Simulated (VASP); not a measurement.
# TiO2 (P4_2/mnm) in VASP: further runs

TiO2 is run at these levels: PBEsol; tasks: single point, relaxation of cell and atoms.

Program: VASP 6.6.1. These are calculated values, not measurements. Logs are shortened: lines on timing, memory, paths and dates and some standing lists are left out, and cuts for length are marked.

### Step 1. The cell of the first run

Symmetry: P4_2/mnm, No. 136, tetragonal system. Conventional cell: a = 4.591 Å, b = 4.591 Å, c = 2.939 Å, α = 90.00°, β = 90.00°, γ = 90.00°. Ti (site symmetry mmm) has 6 O at 1.94 to 1.98 Å within 2.6 Å. O (site symmetry m2m) has 3 Ti at 1.94 to 1.98 Å and 1 O at 2.54 Å within 2.6 Å.

### Step 2. Single point, PBEsol

The input, INCAR:

```
PREC = Accurate ; ENCUT = 520
EDIFF = 1E-6 ; ISMEAR = 0
SIGMA = 0.02 ; LREAL = False
LASPH = True ; NELM = 80
ALGO = Normal ; ISIF = 2
LWAVE = False ; LCHARG = True
GGA = PS ; LELF = True
LVHAR = True ; NBANDS = 33
```

The input, KPOINTS:

```
regular mesh
0
Gamma
  6 6 10
```

The input, POSCAR:

```
TiO2
1.0
    4.5912914660      0.0000000000      0.0000000000
    0.0000000000      4.5912914660      0.0000000000
    0.0000000000      0.0000000000      2.9386840537
Ti O
2 4
Direct
    0.0000000000      0.0000000000      0.0000000000
    0.5000000000      0.5000000000      0.5000000000
    0.3044337795      0.3044337795      0.0000000000
    0.6955662205      0.6955662205      0.0000000000
    0.8044337795      0.1955662205      0.5000000000
    0.1955662205      0.8044337795      0.5000000000
```

Potentials or basis: VASP PAW PBE potentials, release 64 (Ti_sv, O).

On the command line:

```console
> cat potpaw_PBE.64/Ti_sv/POTCAR potpaw_PBE.64/O/POTCAR > POTCAR
> mpirun -np 1 vasp_std > vasp.out
```

OUTCAR:

```text
PREC = Accurate
   ENCUT = 520
   EDIFF = 1E-6
   ISMEAR = 0
   LREAL = False
   LASPH = True
   NELM = 80
   ISIF = 2
   GGA = PS

 ion  position               nearest neighbor table
   1  0.000  0.000  0.000-   5 1.94   6 1.94   5 1.94   6 1.94   3 1.98   4 1.98
   2  0.500  0.500  0.500-   3 1.94   4 1.94   3 1.94   4 1.94   5 1.98   6 1.98
   3  0.304  0.304  0.000-   2 1.94   2 1.94   1 1.98
   4  0.696  0.696  0.000-   2 1.94   2 1.94   1 1.98
   5  0.804  0.196  0.500-   1 1.94   1 1.94   2 1.98
   6  0.196  0.804  0.500-   1 1.94   1 1.94   2 1.98

  LATTYP: Found a simple tetragonal cell.
 ALAT       =     4.5912914660
 C/A-ratio  =     0.6400560878

  Lattice vectors:

 A1 = (   4.5912914660,   0.0000000000,   0.0000000000)
 A2 = (   0.0000000000,   4.5912914660,   0.0000000000)
 A3 = (   0.0000000000,   0.0000000000,   2.9386840537)

Analysis of symmetry for initial positions (statically):
=====================================================================
 Subroutine PRICEL returns:
 Original cell was already a primitive cell.

 Routine SETGRP: Setting up the symmetry group for a
 simple tetragonal supercell.

 Subroutine GETGRP returns: Found 16 space group operations
 (whereof  8 operations were pure point group operations)
 out of a pool of 16 trial point group operations.

The static configuration has the point symmetry D_2h.
 The point group associated with its full space group is D_4h.

Analysis of symmetry for dynamics (positions and initial velocities):
=====================================================================
 Subroutine PRICEL returns:
 Original cell was already a primitive cell.

 Routine SETGRP: Setting up the symmetry group for a
 simple tetragonal supercell.

 Subroutine GETGRP returns: Found 16 space group operations
 (whereof  8 operations were pure point group operations)
 out of a pool of 16 trial point group operations.

The dynamic configuration has the point symmetry D_2h.
 The point group associated with its full space group is D_4h.

 Subroutine INISYM returns: Found 16 space group operations
 (whereof  8 operations are pure point group operations),
 and found     1 'primitive' translations

----------------------------------------------------------------------------------------

                                     Primitive cell

  volume of cell :      61.9473

[... 99 lines left out ...]
   NSW    =      0    number of steps for IOM
   IBRION =     -1    ionic relax: 0-MD 1-quasi-New 2-CG
   NFREE  =      0    steps in history (QN), initial steepest desc. (CG)
   ISIF   =      2    stress and relaxation
   ISYM   =      2    0-nonsym 1-usesym 2-fastsym
   POTIM  = 0.5000    time-step for ionic-motion
   TEBEG  =    0.0;   TEEND  =   0.0 temperature during run
   PSTRESS=    0.0 pullay stress
   NELECT =      48.0000    total number of electrons
   NUPDOWN=      -1.0000    fix difference up-down
   EMIN   =  10.00;   EMAX   =-10.00  energy-range for DOS
   EFERMI =   0.00;   METHOD = LEGACY
   ISMEAR =     0;   SIGMA  =   0.02  broadening in eV -4-tet -1-fermi 0-gaus
   EFERMI_NEDOS =   21; number of points for ismear=-14 and -15
   IALGO  =     38    algorithm
   IMIX   =      4    mixing-type and parameters
     AMIX     =   0.40;   BMIX     =  1.00
     AMIX_MAG =   1.60;   BMIX_MAG =  1.00
  volume/ion in A,a.u.               =      10.32        69.67
  Fermi-wavevector in a.u.,A,eV,Ry     =   1.503653  2.841493 30.762407  2.260973
  Thomas-Fermi vector in A             =   2.614735
   LORBIT       =      0    0 simple, 1 ext, 2 COOP (PROOUT), +10 PAW based schemes
   GGA     = PS    functional components
   LHFCALC =     F    Hartree Fock is set to
   AEXX    =    0.0000 exact exchange contribution
   IVDW    =     0    specifies the selected vdW correction
   LEPSILON=     F    determine dielectric tensor
   LRPA    =     F    only Hartree local field effects (RPA)
 non-spin polarized calculation
 Gauss-broadening in eV      SIGMA  =   0.02
  energy-cutoff  :      520.00
  volume of cell :       61.95
 maximum number of plane-waves:      1696
 NGX is ok and might be reduce to    36
   NGX = 17   NGY = 17   NGZ = 11

 number of electron      48.0000020 magnetization

 Free energy of the ion-electron system (eV)
  ---------------------------------------------------
  ext. energy  EPLUGINS =         0.00000000
  ---------------------------------------------------
  free energy    TOTEN  =       -56.09830415 eV

  energy without entropy =      -56.09830415  energy(sigma->0) =      -56.09830415

 E-fermi :   5.0062     XC(G=0): -11.7431

 val. band max:        4.8018231876   @ k =   0.0000   0.0000   0.0000
 cond. band min:       6.6431652823   @ k =   0.0000   0.0000   0.0000
 fundamental gap:      1.8413420947
 Fermi energy:         5.0061952104

 k-point     1 :       0.0000    0.0000    0.0000
  band No.  band energies     occupation
      1     -51.8202      2.00000
      2     -51.8019      2.00000
      3     -28.2510      2.00000
      4     -28.2510      2.00000
      5     -28.0764      2.00000
      6     -28.0764      2.00000
[... 853 lines left out ...]
     32      10.2220      0.00000
     33      11.4122      0.00000

 [... further k-points ...]

------------------------ aborting loop because EDIFF is reached ----------------------------------------

  FORCE on cell =-STRESS in cart. coord.  units (eV):
  Direction    XX          YY          ZZ          XY          YZ          ZX
  --------------------------------------------------------------------------------------
  -------------------------------------------------------------------------------------
  Total        0.2259236      0.2259236      0.3546402      0.0000000      0.0000000      0.0000000
  in kB        5.8431830      5.8431830      9.1722510      0.0000000      0.0000000      0.0000000
  external PRESSURE =       6.9528723 kB  Pullay stress =       0.0000000 kB

 VOLUME and BASIS-vectors are now :
 -----------------------------------------------------------------------------
  energy-cutoff  :      520.00
  volume of cell :       61.95
      direct lattice vectors                 reciprocal lattice vectors
     4.591291466  0.000000000  0.000000000     0.217803641  0.000000000  0.000000000
     0.000000000  4.591291466  0.000000000     0.000000000  0.217803641  0.000000000
     0.000000000  0.000000000  2.938684054     0.000000000  0.000000000  0.340288368

 POSITION                                       TOTAL-FORCE (eV/Angst)
 -----------------------------------------------------------------------------------
      0.00000      0.00000      0.00000         0.000000      0.000000     -0.000000
      2.29565      2.29565      1.46934         0.000000      0.000000     -0.000000
      1.39774      1.39774      0.00000        -0.017521     -0.017521     -0.000000
      3.19355      3.19355      0.00000         0.017521      0.017521      0.000000
      3.69339      0.89790      1.46934        -0.017521      0.017521      0.000000
      0.89790      3.69339      1.46934         0.017521     -0.017521     -0.000000
 -----------------------------------------------------------------------------------
    total drift:                               -0.000000      0.000000      0.000000

  FREE ENERGIE OF THE ION-ELECTRON SYSTEM (eV)
  ---------------------------------------------------
  free  energy   TOTEN  =       -56.0983041533 eV

  energy  without entropy=      -56.0983041533  energy(sigma->0) =      -56.09830415
```

OSZICAR:

```text
N       E                     dE             d eps       ncg     rms          rms(c)
DAV:   1     0.648755085975E+03    0.64876E+03   -0.24172E+04  3960   0.172E+03
DAV:   2     0.257691407775E+02   -0.62299E+03   -0.57867E+03  4252   0.511E+02
DAV:   3    -0.676996979638E+02   -0.93469E+02   -0.91362E+02  5466   0.189E+02
DAV:   4    -0.724023160068E+02   -0.47026E+01   -0.46904E+01  5703   0.404E+01
DAV:   5    -0.725703598883E+02   -0.16804E+00   -0.16802E+00  5282   0.633E+00    0.316E+01
DAV:   6    -0.564324874138E+02    0.16138E+02   -0.69421E+01  5204   0.876E+01    0.107E+01
DAV:   7    -0.563770682922E+02    0.55419E-01   -0.12553E+01  5032   0.313E+01    0.941E+00
DAV:   8    -0.561589219945E+02    0.21815E+00   -0.54963E-01  4988   0.698E+00    0.608E+00
DAV:   9    -0.561524272717E+02    0.64947E-02   -0.68422E-01  5303   0.917E+00    0.226E+00
DAV:  10    -0.561105699121E+02    0.41857E-01   -0.28933E-01  5036   0.581E+00    0.101E+00
DAV:  11    -0.560983452322E+02    0.12225E-01   -0.38037E-02  5408   0.127E+00    0.232E-01
DAV:  12    -0.560985800368E+02   -0.23480E-03   -0.26833E-03  4421   0.528E-01    0.143E-01
DAV:  13    -0.560983324922E+02    0.24754E-03   -0.91269E-04  5254   0.360E-01    0.434E-02
DAV:  14    -0.560983044056E+02    0.28087E-04   -0.16040E-04  4855   0.913E-02    0.107E-02
DAV:  15    -0.560983041533E+02    0.25233E-06   -0.96397E-06  4702   0.318E-02
   1 F= -.56098304E+02 E0= -.56098304E+02  d E =-.140348E-49
```

It took 97 s on 1 thread of Intel Xeon Platinum 8488C (Sapphire Rapids), shared host; peak memory 0.23 GiB.

Results:

```yaml
Free_energy: -56.0983 eV
Pressure: 0.7 GPa
Largest_force: 0.025 eV/Å
Band_gap_on_the_k_mesh: 1.84 eV
```

Forces on the atoms (eV/Å):
```
Ti   0.000  0.000  0.000
Ti   0.000  0.000  0.000
O   -0.018 -0.018  0.000
O    0.018  0.018  0.000
O   -0.018  0.018  0.000
O    0.018 -0.018  0.000
```

Caveat: the PAW data sets were made with another functional, which shifts forces and pressure a little.

### Step 3. Relaxation of cell and atoms, PBEsol

This run uses another cell than the first one, of 10.06 Å³/atom.

The input, INCAR:

```
SYSTEM = TiO2
  PREC = Accurate
  ENCUT = 600
  EDIFF = 1E-6
  ISMEAR = 0
  SIGMA = 0.02
  LREAL = .False.
  LASPH = .True.
  NELM = 100
  ALGO = Normal
  ISIF = 3
  LWAVE = .False.
  LCHARG = .False.
  GGA = PS
  IBRION = 2
  NSW = 80
  EDIFFG = -0.01
```

The input, KPOINTS:

```
Automatic mesh
0
Gamma
  6 6 10
  0 0 0
```

The input, POSCAR:

```
TiO2
1.0
    4.6065526017      0.0000000000      0.0000000000
    0.0000000000      4.6065526017      0.0000000000
    0.0000000000      0.0000000000      2.8454218965
Ti O
2 4
Direct
    0.0000000000      0.0000000000      0.0000000000
    0.5000000000      0.5000000000      0.5000000000
    0.2988985820      0.2988985820      0.0000000000
    0.7011014180      0.7011014180      0.0000000000
    0.7988985820      0.2011014180      0.5000000000
    0.2011014180      0.7988985820      0.5000000000
```

Potentials or basis: VASP PAW PBE potentials, release 64 (Ti_sv, O).

On the command line:

```console
> cat potpaw_PBE.64/Ti_sv/POTCAR potpaw_PBE.64/O/POTCAR > POTCAR
> mpirun -np 1 vasp_std > vasp.out
```

Wall time 6.4 min (1 thread of Intel Xeon Platinum 8488C (Sapphire Rapids), shared host); peak memory 0.26 GiB.

It converged, with:

- Free energy: -56.1024 eV
- Relaxed volume: 10.35 Å³/atom
- Relaxed cell: a = 4.595 Å, b = 4.595 Å, c = 2.941 Å, α = 90.00°, β = 90.00°, γ = 90.00°
- Space group after relaxing (to 0.1 Å): P4_2/mnm (No. 136)
- Energy gained by relaxing: 21.3 meV/atom
- Ionic steps: 5
- Pressure after relaxing: 0.0 GPa
- Largest force after relaxing: 0.009 eV/Å
- Band gap on the k mesh: 1.84 eV

Forces in eV/Å, atoms in the order of the input:
```
Ti   0.000  0.000  0.000
Ti   0.000  0.000  0.000
O   -0.006 -0.006  0.000
O    0.006  0.006  0.000
O   -0.006  0.006  0.000
O    0.006 -0.006  0.000
```

Stress tensor (GPa, compression positive):
```
-0.09  0.00  0.00
 0.00 -0.09  0.00
 0.00  0.00  0.09
```

Step by step:
```tsv
step	energy change (eV)	largest force (eV/Å)	pressure (GPa)	volume (Å³)
1	0.0000	0.5542	6.78	60.38
2	-0.0697	0.3129	-7.87	64.15
3	-0.1011	0.4026	-3.02	62.76
4	-0.1263	0.1172	0.72	61.92
5	-0.1279	0.0087	-0.03	62.09
```

Final structure:
```cif
data_structure
_symmetry_space_group_name_H-M 'P 1'
_symmetry_Int_Tables_number 1
_cell_length_a 4.5946
_cell_length_b 4.5946
_cell_length_c 2.9411
_cell_angle_alpha 90.000
_cell_angle_beta 90.000
_cell_angle_gamma 90.000
_cell_volume 62.09
loop_
_atom_site_label
_atom_site_type_symbol
_atom_site_fract_x
_atom_site_fract_y
_atom_site_fract_z
_atom_site_occupancy
Ti1 Ti 0.00000 0.00000 0.00000 1
Ti2 Ti 0.50000 0.50000 0.50000 1
O1 O 0.30441 0.30441 0.00000 1
O2 O 0.69559 0.69559 0.00000 1
O3 O 0.80441 0.19559 0.50000 1
O4 O 0.19559 0.80441 0.50000 1
```

Levels at points of the mesh, in eV from the valence-band top:
```
           k point  band 20  band 21  band 22  band 23  band 24  band 25  band 26  band 27  band 28
(0.00, 0.00, 0.00)    -1.97    -0.68    -0.46    -0.46     0.00     1.84     2.11     2.41     2.51
(0.50, 0.00, 0.00)    -3.10    -1.63    -1.63    -0.76    -0.76     2.52     2.52     3.04     3.04
(0.50, 0.50, 0.00)    -2.25    -1.29    -1.29    -1.08    -1.08     1.87     1.87     2.53     2.53
(0.00, 0.00, 0.50)    -2.81    -2.42    -2.42    -1.45    -1.45     2.98     2.98     3.23     3.23
(0.50, 0.00, 0.50)    -2.40    -2.08    -2.08    -1.05    -1.05     1.88     1.88     3.25     3.25
(0.50, 0.50, 0.50)    -2.78    -1.31    -1.31    -0.68    -0.68     2.59     2.59     3.21     3.21
```

Caveat: the PAW data sets were made with another functional, which shifts forces and pressure a little.
